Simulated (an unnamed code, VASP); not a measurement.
Two plane-wave programs on Ru

```
Ru
1.0
     2.59816    0.00000    0.00000
    -1.29908    2.25007    0.00000
     0.00000    0.00000    4.11958
Ru
2
Direct
  0.33333 0.66667 0.25000
  0.66667 0.33333 0.75000
```

Alike in both runs: task single point; functional LDA; k mesh 18 × 18 × 10; occupations fermi-dirac, width 0.08 eV; collinear spin.

|  | VASP | unnamed code |
| --- | --- | --- |
| version | VASP 6.6.1 | unnamed code |
| potentials or method | VASP PAW LDA potentials, release 64 (Ru_pv) | PAW with the unnamed code's default frozen-core files, scalar-relativistic |
| plane-wave cutoff (eV) | 500 | 420 |
| valence electrons in the cell | 28 | 32 |

|  | VASP | unnamed code | unnamed code less VASP |
| --- | --- | --- | --- |
| gap on the k mesh at the Fermi level (eV) | none | none | - |
| net moment per atom (μB) | 0.00 | 0.00 | 0.000 |

LDA's correlation is that of Perdew and Zunger in VASP and of Perdew and Wang (1992) in the unnamed code. A gap of «none» marks a metal or a gap that the smearing closes. VASP's potentials hold 28 valence electrons a cell and the unnamed code's 32, so a difference there can come from the potentials and not from the codes. The unnamed code's warnings: seeded moment not kept.

Run times:

|  | VASP | unnamed code |
| --- | --- | --- |
| wall time | not given | 82 s |
| run on | 1 core | 1 thread |
| processor | virtual AMD Turin | Arm Neoverse V1 |
| launch command | `mpirun -np 1 vasp_std > vasp.out` | `dft run input.yaml --threads 1 --pin off --max-ram 2048MiB --backend cpu --events-out ev --progress --plain --runs-dir out` |

Each time is that of a single run on a host shared with other jobs, which can slow it. A run may also have computed things that aren't shown. The unnamed code was a development build.
